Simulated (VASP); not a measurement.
# Sb (Im-3m) in VASP: further runs, part 2 of 2

VASP 6.6.1. Earlier steps stand in the parts before.

## Step 3: Relaxation of cell and atoms, BLYP

This run uses another cell than the first one, of 27.18 Å³/atom.

File INCAR:

```
AGGAC = 1.0 ; AGGAX = 1.0
ALDAC = 0.0 ; ALDAX = 1.0
ALGO = Normal ; EDIFF = 1E-7
EDIFFG = -0.01 ; ENCUT = 500
GGA = B5 ; GGA_COMPAT = False
IBRION = 2 ; ISIF = 3
ISMEAR = -1 ; LASPH = True
LCHARG = False ; LREAL = False
LWAVE = False ; NELM = 120
NELMIN = 4 ; NSW = 80
PREC = Accurate ; SIGMA = 0.1
```

File KPOINTS:

```
k-points
0
Gamma
  12 12 12
```

File POSCAR:

```
Sb
1.0
   -1.8941349331      1.8941349331      1.8941349331
    1.8941349331     -1.8941349331      1.8941349331
    1.8941349331      1.8941349331     -1.8941349331
Sb
1
Direct
    0.0000000000      0.0000000000      0.0000000000
```

Potentials or basis: VASP PAW PBE potentials, release 64 (Sb).

On the command line:

```sh
cat potpaw_PBE.64/Sb/POTCAR > POTCAR
mpirun -np 1 vasp_std > vasp.out
```

OUTCAR:

```text
EDIFF = 1E-7
   EDIFFG = -0.01
   ENCUT = 500
   GGA = B5
   IBRION = 2
   ISIF = 3
   ISMEAR = -1
   LASPH = True
   LREAL = False
   NELM = 120
   NELMIN = 4
   NSW = 80
   PREC = Accurate

 ion  position               nearest neighbor table
   1  0.000  0.000  0.000-

  LATTYP: Found a body centered cubic cell.
 ALAT       =     3.7882698662

  Lattice vectors:

 A1 = (  -1.8941349331,   1.8941349331,   1.8941349331)
 A2 = (   1.8941349331,  -1.8941349331,   1.8941349331)
 A3 = (   1.8941349331,   1.8941349331,  -1.8941349331)

Analysis of symmetry for initial positions (statically):
=====================================================================
 Subroutine PRICEL returns:
 Original cell was already a primitive cell.

 Routine SETGRP: Setting up the symmetry group for a
 body centered cubic supercell.

 Subroutine GETGRP returns: Found 48 space group operations
 (whereof 48 operations were pure point group operations)
 out of a pool of 48 trial point group operations.

The static configuration has the point symmetry O_h .

Analysis of symmetry for dynamics (positions and initial velocities):
=====================================================================
 Subroutine PRICEL returns:
 Original cell was already a primitive cell.

 Routine SETGRP: Setting up the symmetry group for a
 body centered cubic supercell.

 Subroutine GETGRP returns: Found 48 space group operations
 (whereof 48 operations were pure point group operations)
 out of a pool of 48 trial point group operations.

The dynamic configuration has the point symmetry O_h .

 Subroutine INISYM returns: Found 48 space group operations
 (whereof 48 operations are pure point group operations),
 and found     1 'primitive' translations

----------------------------------------------------------------------------------------

                                     Primitive cell

  volume of cell :      27.1827

  direct lattice vectors                    reciprocal lattice vectors
    -1.894134933  1.894134933  1.894134933     0.000000000  0.263972746  0.263972746
     1.894134933 -1.894134933  1.894134933     0.263972746  0.000000000  0.263972746
     1.894134933  1.894134933 -1.894134933     0.263972746  0.263972746  0.000000000

  length of vectors
     3.280737941  3.280737941  3.280737941     0.373313838  0.373313838  0.373313838

  position of ions in fractional coordinates (direct lattice)
     0.000000000  0.000000000  0.000000000

  ion indices of the primitive-cell ions
   primitive index   ion index
                 1           1

----------------------------------------------------------------------------------------

 KPOINTS: k-points

Automatic generation of k-mesh.
 Grid dimensions read from file:
 generate k-points for:   12   12   12

 Generating k-lattice:

  Cartesian coordinates                     Fractional coordinates (reciprocal lattice)
     0.000000000  0.021997729  0.021997729     0.083333333  0.000000000  0.000000000
     0.021997729  0.000000000  0.021997729     0.000000000  0.083333333  0.000000000
     0.021997729  0.021997729  0.000000000     0.000000000  0.000000000  0.083333333

  Length of vectors
     0.031109486  0.031109486  0.031109486

  Shift w.r.t. Gamma in fractional coordinates (k-lattice)
     0.000000000  0.000000000  0.000000000

 Subroutine IBZKPT returns following result:
 ===========================================

 Found     72 irreducible k-points:

 Following reciprocal coordinates:
            Coordinates               Weight
  0.000000  0.000000  0.000000      1.000000
  0.083333  0.000000  0.000000     12.000000
  0.166667  0.000000  0.000000     12.000000
  0.250000  0.000000  0.000000     12.000000
  0.333333  0.000000  0.000000     12.000000
  0.416667  0.000000  0.000000     12.000000
[... 16 lines left out ...]
  0.333333  0.083333  0.083333     24.000000
  0.416667  0.083333  0.083333     12.000000
 [... further k-points ...]
   k-points           NKPTS =     72   k-points in BZ     NKDIM =     72   number of bands    NBANDS=      6
   number of dos      NEDOS =    301   number of ions     NIONS =      1
   total plane-waves  NPLWV =  13824
   dimension x,y,z NGX =    24 NGY =   24 NGZ =   24
   dimension x,y,z NGXF=    48 NGYF=   48 NGZF=   48
   ions per type =               1
   NGX,Y,Z   is equivalent  to a cutoff of  12.16, 12.16, 12.16 a.u.
   NGXF,Y,Z  is equivalent  to a cutoff of  24.32, 24.32, 24.32 a.u.
 SYSTEM =  unknown system
   PREC   = accura    normal or accurate (medium, high low for compatibility)
   ISTART =      0    job   : 0-new  1-cont  2-samecut
   ICHARG =      2    charge: 1-file 2-atom 10-const
   ISPIN  =      1    spin polarized calculation?
   LNONCOLLINEAR =      F non collinear calculations
   LSORBIT =      F    spin-orbit coupling
   LASPH  =      T    aspherical Exc in radial PAW
   ENCUT  =  500.0 eV  36.75 Ry    6.06 a.u.   5.98  5.98  5.98*2*pi/ulx,y,z
   NELM   =    120;   NELMIN=  4; NELMDL= -5     # of ELM steps
   EDIFF  = 0.1E-06   stopping-criterion for ELM
   LREAL  =      F    real-space projection
   EDIFFG = -.1E-01   stopping-criterion for IOM
   NSW    =     80    number of steps for IOM
   IBRION =      2    ionic relax: 0-MD 1-quasi-New 2-CG
   NFREE  =      1    steps in history (QN), initial steepest desc. (CG)
   ISIF   =      3    stress and relaxation
   ISYM   =      2    0-nonsym 1-usesym 2-fastsym
   POTIM  = 0.5000    time-step for ionic-motion
   TEBEG  =    0.0;   TEEND  =   0.0 temperature during run
   PSTRESS=    0.0 pullay stress
   NELECT =       5.0000    total number of electrons
   NUPDOWN=      -1.0000    fix difference up-down
   EMIN   =  10.00;   EMAX   =-10.00  energy-range for DOS
   EFERMI =   0.00;   METHOD = LEGACY
   ISMEAR =    -1;   SIGMA  =   0.10  broadening in eV -4-tet -1-fermi 0-gaus
   EFERMI_NEDOS =   21; number of points for ismear=-14 and -15
   IALGO  =     38    algorithm
   IMIX   =      4    mixing-type and parameters
     AMIX     =   0.40;   BMIX     =  1.00
     AMIX_MAG =   1.60;   BMIX_MAG =  1.00
  volume/ion in A,a.u.               =      27.18       183.44
  Fermi-wavevector in a.u.,A,eV,Ry     =   0.931038  1.759406 11.793954  0.866831
  Thomas-Fermi vector in A             =   2.057489
   LORBIT       =      0    0 simple, 1 ext, 2 COOP (PROOUT), +10 PAW based schemes
   GGA     = B5    functional components
   LHFCALC =     F    Hartree Fock is set to
   AEXX    =    0.0000 exact exchange contribution
   IVDW    =     0    specifies the selected vdW correction
   LEPSILON=     F    determine dielectric tensor
   LRPA    =     F    only Hartree local field effects (RPA)
 conjugate gradient relaxation of ions
 non-spin polarized calculation
  energy-cutoff  :      500.00
  volume of cell :       27.18
 maximum number of plane-waves:       712
   NGX = 11   NGY = 11   NGZ = 11

--------------------------------------- Ionic step        1  -------------------------------------------

 number of electron       5.0000000 magnetization

 Free energy of the ion-electron system (eV)
  ---------------------------------------------------
  ext. energy  EPLUGINS =         0.00000000
  ---------------------------------------------------
  free energy    TOTEN  =        -2.99212816 eV

  energy without entropy =       -2.97482479  energy(sigma->0) =       -2.98347647

------------------------ aborting loop because EDIFF is reached ----------------------------------------

  FORCE on cell =-STRESS in cart. coord.  units (eV):
  Direction    XX          YY          ZZ          XY          YZ          ZX
  --------------------------------------------------------------------------------------
  -------------------------------------------------------------------------------------
  Total        0.9896496      0.9896496      0.9896496      0.0000000     -0.0000000      0.0000000
  in kB       58.3309853     58.3309853     58.3309853      0.0000000     -0.0000000      0.0000000
  external PRESSURE =      58.3309853 kB  Pullay stress =       0.0000000 kB
[... 57 lines left out ...]
--------------------------------------- Ionic step        3  -------------------------------------------

 number of electron       4.9999999 magnetization

 Free energy of the ion-electron system (eV)
  ---------------------------------------------------
  ext. energy  EPLUGINS =         0.00000000
  ---------------------------------------------------
  free energy    TOTEN  =        -3.03931966 eV

  energy without entropy =       -3.02151692  energy(sigma->0) =       -3.03041829

 E-fermi :   7.5673     XC(G=0):  -9.0975

 val. band max:        7.5142711326   @ k =  -0.3333   0.3333   0.2500
 cond. band min:       7.5678456002   @ k =  -0.4167   0.5000   0.0833
 fundamental gap:      0.0535744676
 Fermi energy:         7.5673251092

 k-point     1 :       0.0000    0.0000    0.0000
  band No.  band energies     occupation
      1      -4.4860      2.00000
      2      12.0726      0.00000
      3      12.0726      0.00000
      4      12.0726      0.00000
      5      17.7930      0.00000
      6      17.7930      0.00000
[... 199 lines left out ...]
 k-point    24 :       0.4167    0.0833    0.0833
  band No.  band energies     occupation
      1      -1.0221      2.00000
      2       3.0130      2.00000
      3       7.6621      0.55863
      4       9.3562      0.00000
      5      15.7240      0.00000
      6      16.3289      0.00000

 [... further k-points ...]
[... 5 lines left out ...]
  --------------------------------------------------------------------------------------
  -------------------------------------------------------------------------------------
  Total        0.0027146      0.0027146      0.0027146      0.0000000     -0.0000000      0.0000000
  in kB        0.1449009      0.1449009      0.1449009      0.0000000     -0.0000000      0.0000000
  external PRESSURE =       0.1449009 kB  Pullay stress =       0.0000000 kB
[... 16 lines left out ...]
  FREE ENERGIE OF THE ION-ELECTRON SYSTEM (eV)
  ---------------------------------------------------
  free  energy   TOTEN  =        -3.0393196578 eV

  energy  without entropy=       -3.0215169230  energy(sigma->0) =       -3.03041829

 reached required accuracy - stopping structural energy minimisation
```

OSZICAR:

```text
N       E                     dE             d eps       ncg     rms          rms(c)
DAV:   1     0.840682196599E+01    0.84068E+01   -0.15965E+03   876   0.528E+02
DAV:   2    -0.281518172435E+01   -0.11222E+02   -0.10702E+02  1212   0.722E+01
DAV:   3    -0.298802554118E+01   -0.17284E+00   -0.17155E+00  1026   0.977E+00
[... 23 lines left out ...]
DAV:   4    -0.303933247126E+01    0.51286E-05   -0.51766E-05  1026   0.750E-02    0.754E-02
DAV:   5    -0.303931966973E+01    0.12802E-04   -0.58918E-06   876   0.240E-02    0.171E-02
DAV:   6    -0.303931938369E+01    0.28604E-06   -0.42636E-07  1050   0.461E-03    0.778E-03
DAV:   7    -0.303931962220E+01   -0.23851E-06   -0.20756E-08   438   0.152E-03    0.411E-04
DAV:   8    -0.303931965784E+01   -0.35638E-07   -0.43238E-09   450   0.781E-04
   3 F= -.30393197E+01 E0= -.30304183E+01  d E =-.471915E-01
```

CONTCAR:

```text
Sb
   1.00000000000000
    -1.9577713980230780    1.9577713980230780    1.9577713980230780
     1.9577713980230780   -1.9577713980230780    1.9577713980230780
     1.9577713980230780    1.9577713980230780   -1.9577713980230780
  Sb
     1
Direct
     0.0000000000000000    0.0000000000000000    0.0000000000000000

  0.00000000E+00  0.00000000E+00  0.00000000E+00
```

Run time: 48 s. Hardware: 1 thread of Intel Xeon 8259CL, shared host; peak memory 0.15 GiB.

Results:

```
Free energy                           : -3.0393 eV
Relaxed volume                        : 30.02 Å³/atom
Relaxed cell                          : a = 3.391 Å, b = 3.391 Å, c = 3.391 Å, α = 109.47°, β = 109.47°, γ = 109.47°
Space group after relaxing (to 0.1 Å) : Im-3m (No. 229)
Energy gained by relaxing             : 47.2 meV/atom
Ionic steps                           : 3
Pressure after relaxing               : 0.0 GPa
Band gap on the k mesh                : zero (an odd number of electrons rules out a gap without spin polarisation)
```

The path:
```tsv
step	energy change (eV)	largest force (eV/Å)	pressure (GPa)	volume (Å³)
1	0.0000	0.0000	5.83	27.18
2	-0.0403	0.0000	-1.71	31.26
3	-0.0472	0.0000	0.01	30.02
```

Final structure:
```xyz
1
Lattice="-1.9578 1.9578 1.9578 1.9578 -1.9578 1.9578 1.9578 1.9578 -1.9578" Properties=species:S:1:pos:R:3 pbc="T T T"
Sb    0.0000    0.0000    0.0000
```

Caveat: the PAW data sets were made with another functional, which shifts forces and pressure a little; spin-orbit coupling is left out, which moves the levels of the heavy elements; an odd number of electrons without spin polarisation forces a metal; a magnetic or distorted state may lie lower.

The gap in the log of VASP goes by the Fermi energy; the results here count the filled bands.